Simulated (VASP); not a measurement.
# C (P6/mmm) in VASP: relaxation of cell and atoms with PBEsol

Aim: the relaxation of cell and atoms of C with PBEsol.

All numbers are computed with VASP 6.6.1; they aren't measurements. Logs are shortened: lines on timing, memory, paths and dates and some standing lists are left out, and cuts for length are marked.

## 1. The cell of the first run

It takes space group P6/mmm (No. 191, hexagonal). The conventional cell has a = 3.401 Å, b = 3.401 Å, c = 1.282 Å, α = 90.00°, β = 90.00°, γ = 120.00°. Within 1.7 Å of C (site symmetry 6/mmm) lie 2 C at 1.28 Å.

## 2. Relaxation of cell and atoms, PBEsol

File INCAR:

```
ALGO     = Normal         # electronic algorithm
EDIFF    = 1E-6           # SCF threshold, eV
EDIFFG   = -0.01          # ionic threshold
ENCUT    = 600            # plane-wave cutoff, eV
GGA      = PS             # functional
IBRION   = 2              # ionic algorithm
ISIF     = 3              # what is computed and relaxed
ISMEAR   = 0              # smearing method
LASPH    = True           # aspherical terms in the spheres
LCHARG   = False          # write CHGCAR
LREAL    = False          # projectors in reciprocal space
LWAVE    = False          # write WAVECAR
NELM     = 100            # most SCF steps
NSW      = 100            # ionic steps
PREC     = Accurate       # precision mode
SIGMA    = 0.1            # smearing width, eV
```

File KPOINTS:

```
k-points
0
Gamma
  18 18 42
```

File POSCAR:

```
C
1.0
    3.4005685925      0.0000000000      0.0000000000
   -1.7002842963      2.9449787884      0.0000000000
    0.0000000000      0.0000000000      1.2824212082
C
1
Direct
    0.0000000000      0.0000000000      0.0000000000
```

Potentials or basis: VASP PAW PBE potentials, release 64 (C).

On the command line:

```sh
$ cat potpaw_PBE.64/C/POTCAR > POTCAR
$ mpirun -np 1 vasp_std > vasp.out
```

OUTCAR:

```text
EDIFF = 1E-6
   EDIFFG = -0.01
   ENCUT = 600
   GGA = PS
   IBRION = 2
   ISIF = 3
   ISMEAR = 0
   LASPH = True
   LREAL = False
   NELM = 100
   NSW = 100
   PREC = Accurate

 ion  position               nearest neighbor table
   1  0.000  0.000  0.000-

  LATTYP: Found a hexagonal cell.
 ALAT       =     3.4005685925
 C/A-ratio  =     0.3771196414

  Lattice vectors:

 A1 = (   3.4005685925,   0.0000000000,   0.0000000000)
 A2 = (  -1.7002842963,   2.9449787884,   0.0000000000)
 A3 = (   0.0000000000,   0.0000000000,   1.2824212082)

Analysis of symmetry for initial positions (statically):
=====================================================================
 Subroutine PRICEL returns:
 Original cell was already a primitive cell.

 Routine SETGRP: Setting up the symmetry group for a
 hexagonal supercell.

 Subroutine GETGRP returns: Found 24 space group operations
 (whereof 24 operations were pure point group operations)
 out of a pool of 24 trial point group operations.

The static configuration has the point symmetry D_6h.

Analysis of symmetry for dynamics (positions and initial velocities):
=====================================================================
 Subroutine PRICEL returns:
 Original cell was already a primitive cell.

 Routine SETGRP: Setting up the symmetry group for a
 hexagonal supercell.

 Subroutine GETGRP returns: Found 24 space group operations
 (whereof 24 operations were pure point group operations)
 out of a pool of 24 trial point group operations.

The dynamic configuration has the point symmetry D_6h.

 Subroutine INISYM returns: Found 24 space group operations
 (whereof 24 operations are pure point group operations),
 and found     1 'primitive' translations

----------------------------------------------------------------------------------------

                                     Primitive cell

  volume of cell :      12.8429

  direct lattice vectors                    reciprocal lattice vectors
     3.400568592  0.000000000  0.000000000     0.294068469  0.169780510  0.000000000
    -1.700284296  2.944978788  0.000000000     0.000000000  0.339561020  0.000000000
     0.000000000  0.000000000  1.282421208     0.000000000  0.000000000  0.779775002

  length of vectors
     3.400568592  3.400568593  1.282421208     0.339561020  0.339561020  0.779775002

  position of ions in fractional coordinates (direct lattice)
     0.000000000  0.000000000  0.000000000

  ion indices of the primitive-cell ions
   primitive index   ion index
                 1           1

----------------------------------------------------------------------------------------

 KPOINTS: k-points

Automatic generation of k-mesh.
 Grid dimensions read from file:
 generate k-points for:   18   18   42

 Generating k-lattice:

  Cartesian coordinates                     Fractional coordinates (reciprocal lattice)
     0.016337137  0.009432251  0.000000000     0.055555556  0.000000000  0.000000000
     0.000000000  0.018864501  0.000000000     0.000000000  0.055555556  0.000000000
     0.000000000  0.000000000  0.018566071     0.000000000  0.000000000  0.023809524

  Length of vectors
     0.018864501  0.018864501  0.018566071

  Shift w.r.t. Gamma in fractional coordinates (k-lattice)
     0.000000000  0.000000000  0.000000000

 Subroutine IBZKPT returns following result:
 ===========================================

 Found    814 irreducible k-points:

 Following reciprocal coordinates:
            Coordinates               Weight
  0.000000  0.000000  0.000000      1.000000
  0.055556 -0.000000  0.000000      6.000000
  0.111111 -0.000000  0.000000      6.000000
  0.166667 -0.000000  0.000000      6.000000
  0.222222 -0.000000  0.000000      6.000000
  0.277778 -0.000000  0.000000      6.000000
[... 16 lines left out ...]
  0.333333  0.111111  0.000000     12.000000
  0.388889  0.111111  0.000000     12.000000
 [... further k-points ...]
   k-points           NKPTS =    814   k-points in BZ     NKDIM =    814   number of bands    NBANDS=      6
   number of dos      NEDOS =    301   number of ions     NIONS =      1
   total plane-waves  NPLWV =   7840
   dimension x,y,z NGX =    28 NGY =   28 NGZ =   10
   dimension x,y,z NGXF=    56 NGYF=   56 NGZF=   20
   ions per type =               1
   NGX,Y,Z   is equivalent  to a cutoff of  13.69, 13.69, 12.96 a.u.
   NGXF,Y,Z  is equivalent  to a cutoff of  27.38, 27.38, 25.93 a.u.
 SYSTEM =  unknown system
   PREC   = accura    normal or accurate (medium, high low for compatibility)
   ISTART =      0    job   : 0-new  1-cont  2-samecut
   ICHARG =      2    charge: 1-file 2-atom 10-const
   ISPIN  =      1    spin polarized calculation?
   LNONCOLLINEAR =      F non collinear calculations
   LSORBIT =      F    spin-orbit coupling
   LASPH  =      T    aspherical Exc in radial PAW
   ENCUT  =  600.0 eV  44.10 Ry    6.64 a.u.   6.79  6.79  2.56*2*pi/ulx,y,z
   NELM   =    100;   NELMIN=  2; NELMDL= -5     # of ELM steps
   EDIFF  = 0.1E-05   stopping-criterion for ELM
   LREAL  =      F    real-space projection
   EDIFFG = -.1E-01   stopping-criterion for IOM
   NSW    =    100    number of steps for IOM
   IBRION =      2    ionic relax: 0-MD 1-quasi-New 2-CG
   NFREE  =      1    steps in history (QN), initial steepest desc. (CG)
   ISIF   =      3    stress and relaxation
   ISYM   =      2    0-nonsym 1-usesym 2-fastsym
   POTIM  = 0.5000    time-step for ionic-motion
   TEBEG  =    0.0;   TEEND  =   0.0 temperature during run
   PSTRESS=    0.0 pullay stress
   NELECT =       4.0000    total number of electrons
   NUPDOWN=      -1.0000    fix difference up-down
   EMIN   =  10.00;   EMAX   =-10.00  energy-range for DOS
   EFERMI =   0.00;   METHOD = LEGACY
   ISMEAR =     0;   SIGMA  =   0.10  broadening in eV -4-tet -1-fermi 0-gaus
   EFERMI_NEDOS =   21; number of points for ismear=-14 and -15
   IALGO  =     38    algorithm
   IMIX   =      4    mixing-type and parameters
     AMIX     =   0.40;   BMIX     =  1.00
     AMIX_MAG =   1.60;   BMIX_MAG =  1.00
  volume/ion in A,a.u.               =      12.84        86.67
  Fermi-wavevector in a.u.,A,eV,Ry     =   1.109703  2.097034 16.754763  1.231440
  Thomas-Fermi vector in A             =   2.246246
   LORBIT       =      0    0 simple, 1 ext, 2 COOP (PROOUT), +10 PAW based schemes
   GGA     = PS    functional components
   LHFCALC =     F    Hartree Fock is set to
   AEXX    =    0.0000 exact exchange contribution
   IVDW    =     0    specifies the selected vdW correction
   LEPSILON=     F    determine dielectric tensor
   LRPA    =     F    only Hartree local field effects (RPA)
 conjugate gradient relaxation of ions
 non-spin polarized calculation
 Gauss-broadening in eV      SIGMA  =   0.10
  energy-cutoff  :      600.00
  volume of cell :       12.84
 maximum number of plane-waves:       450
 NGX is ok and might be reduce to    28

--------------------------------------- Ionic step        1  -------------------------------------------

 number of electron       4.0000000 magnetization

 Free energy of the ion-electron system (eV)
  ---------------------------------------------------
  ext. energy  EPLUGINS =         0.00000000
  ---------------------------------------------------
  free energy    TOTEN  =        -8.55110863 eV

  energy without entropy =       -8.55001179  energy(sigma->0) =       -8.55056021

------------------------ aborting loop because EDIFF is reached ----------------------------------------

  FORCE on cell =-STRESS in cart. coord.  units (eV):
  Direction    XX          YY          ZZ          XY          YZ          ZX
  --------------------------------------------------------------------------------------
  -------------------------------------------------------------------------------------
  Total        0.0506831      0.0506831     -0.0942597     -0.0000000      0.0000000      0.0000000
  in kB        6.3227982      6.3227982    -11.7590485     -0.0000000      0.0000000      0.0000000
  external PRESSURE =       0.2955160 kB  Pullay stress =       0.0000000 kB
[... 86 lines left out ...]
  FREE ENERGIE OF THE ION-ELECTRON SYSTEM (eV)
  ---------------------------------------------------
  free  energy   TOTEN  =        -8.5512002470 eV

  energy  without entropy=       -8.5500889865  energy(sigma->0) =       -8.55064462

 E-fermi :   0.0317     XC(G=0):  -8.0062

 val. band max:        0.0298224954   @ k =   0.3889  -0.0000   0.2619
 cond. band min:       0.0429221320   @ k =   0.2222  -0.0000   0.2381
 fundamental gap:      0.0130996366
 Fermi energy:         0.0317098343

 k-point     1 :       0.0000    0.0000    0.0000
  band No.  band energies     occupation
      1     -16.3116      2.00000
      2      -4.6251      2.00000
      3      -4.6251      2.00000
      4       4.5246      0.00000
      5      11.7790      0.00000
      6      11.7790      0.00000
[... 199 lines left out ...]
 k-point    24 :       0.3889    0.1111    0.0000
  band No.  band energies     occupation
      1     -16.0439      2.00000
      2      -5.8916      2.00000
      3      -5.0105      2.00000
      4       7.2295      0.00000
      5       9.1559      0.00000
      6      15.4111      0.00000

 [... further k-points ...]

[... ionic steps 4 to 40 ...]

--------------------------------------- Ionic step       41  -------------------------------------------

 number of electron       3.9999999 magnetization

------------------------ aborting loop because EDIFF is reached ----------------------------------------
[... 65 lines left out ...]
--------------------------------------- Ionic step       43  -------------------------------------------

 number of electron       3.9999999 magnetization

 Free energy of the ion-electron system (eV)
  ---------------------------------------------------
  ext. energy  EPLUGINS =         0.00000000
  ---------------------------------------------------
  free energy    TOTEN  =        -8.55617860 eV

  energy without entropy =       -8.55577611  energy(sigma->0) =       -8.55597735

 E-fermi :  -0.5085     XC(G=0):  -7.4047

 val. band max:       -0.5751874763   @ k =   0.0000   0.0000   0.2381
 cond. band min:      -0.4439523614   @ k =   0.5000   0.0000   0.2619
 fundamental gap:      0.1312351150
 Fermi energy:        -0.5084880179

 k-point     1 :       0.0000    0.0000    0.0000
  band No.  band energies     occupation
      1     -16.7990      2.00000
      2      -5.3837      2.00000
      3      -5.3837      2.00000
      4       3.6975      0.00000
      5      10.5603      0.00000
      6      10.5603      0.00000
[... 199 lines left out ...]
 k-point    24 :       0.3889    0.1111    0.0000
  band No.  band energies     occupation
      1     -16.6383      2.00000
      2      -6.2735      2.00000
      3      -5.6542      2.00000
      4       6.3500      0.00000
      5       7.8117      0.00000
      6      13.4257      0.00000

 [... further k-points ...]

------------------------ aborting loop because EDIFF is reached ----------------------------------------

  FORCE on cell =-STRESS in cart. coord.  units (eV):
  Direction    XX          YY          ZZ          XY          YZ          ZX
  --------------------------------------------------------------------------------------
  -------------------------------------------------------------------------------------
  Total        0.0016369      0.0016369      0.0078663     -0.0000000     -0.0000000      0.0000000
  in kB        0.1546936      0.1546936      0.7433746     -0.0000000     -0.0000000      0.0000000
  external PRESSURE =       0.3509206 kB  Pullay stress =       0.0000000 kB
[... 16 lines left out ...]
  FREE ENERGIE OF THE ION-ELECTRON SYSTEM (eV)
  ---------------------------------------------------
  free  energy   TOTEN  =        -8.5561785968 eV

  energy  without entropy=       -8.5557761078  energy(sigma->0) =       -8.55597735

 reached required accuracy - stopping structural energy minimisation
```

Wall time 8.8 min (1 thread of Intel Xeon 8259CL, shared host); peak memory 0.18 GiB.

Results:

```
Free energy                           : -8.5562 eV
Relaxed volume                        : 16.95 Å³/atom
Relaxed cell                          : a = 3.910 Å, b = 3.910 Å, c = 1.281 Å, α = 90.00°, β = 90.00°, γ = 120.00°
Space group after relaxing (to 0.1 Å) : P6/mmm (No. 191)
Energy gained by relaxing             : 5.1 meV/atom
Ionic steps                           : 43
Pressure after relaxing               : 0.0 GPa
Band gap on the k mesh                : zero (bands 2 and 3 overlap by 14.74 eV)
```

Step by step:
| step | energy change (eV) | largest force (eV/Å) | pressure (GPa) | volume (Å³) |
| --- | --- | --- | --- | --- |
| 1 | 0.0000 | 0.0000 | 0.03 | 12.84 |
| 3 | -0.0001 | 0.0000 | 0.65 | 12.84 |
| 5 | -0.0011 | 0.0000 | 0.55 | 13.18 |
| 7 | -0.0026 | 0.0000 | 0.42 | 14.74 |
| 9 | -0.0026 | 0.0000 | 0.05 | 14.76 |
| 11 | -0.0027 | 0.0000 | -0.09 | 14.85 |
| 13 | -0.0028 | 0.0000 | -0.14 | 14.91 |
| 15 | -0.0029 | 0.0000 | -0.45 | 15.15 |
| 17 | -0.0034 | 0.0000 | -1.47 | 16.13 |
| 19 | -0.0034 | 0.0000 | -1.44 | 16.13 |
| 21 | -0.0034 | 0.0000 | -1.47 | 16.15 |
| 23 | -0.0034 | 0.0000 | -1.50 | 16.20 |
| 25 | -0.0036 | 0.0000 | -1.61 | 16.41 |
| 27 | -0.0038 | 0.0000 | -1.41 | 16.42 |
| 29 | -0.0045 | 0.0000 | -0.74 | 16.46 |
| 31 | -0.0048 | 0.0000 | 0.17 | 16.50 |
| 33 | -0.0048 | 0.0000 | 0.12 | 16.51 |
| 35 | -0.0048 | 0.0000 | 0.03 | 16.52 |
| 37 | -0.0048 | 0.0000 | -0.01 | 16.54 |
| 39 | -0.0049 | 0.0000 | -0.06 | 16.62 |
| 41 | -0.0051 | 0.0000 | -0.15 | 16.95 |
| 43 | -0.0051 | 0.0000 | 0.04 | 16.95 |

Final structure:
```
C
1.0
     3.90979    0.00000    0.00000
    -1.95489    3.38597    0.00000
     0.00000    0.00000    1.28067
C
1
Direct
  0.00000 0.00000 0.00000
```

Levels at points of the mesh, in eV from the Fermi level:
```
           k point  band 1  band 2  band 3  band 4  band 5  band 6
(0.00, 0.00, 0.00)  -16.29   -4.88   -4.88    4.21   11.07   11.07
(0.50, 0.00, 0.00)  -16.13   -5.82   -5.08    6.65    8.44   15.14
(0.00, 0.00, 0.50)   -9.01    8.57   11.40   11.40   24.36   24.49
(0.50, 0.00, 0.50)   -9.00    8.82   11.09   11.33   21.63   23.76
```

Caveat: the volume moved by over 15 % at a fixed basis, so the end points are rough; the PAW data sets were made with another functional, which shifts forces and pressure a little.

The gap in the log of VASP goes by the Fermi energy; the results here count the filled bands.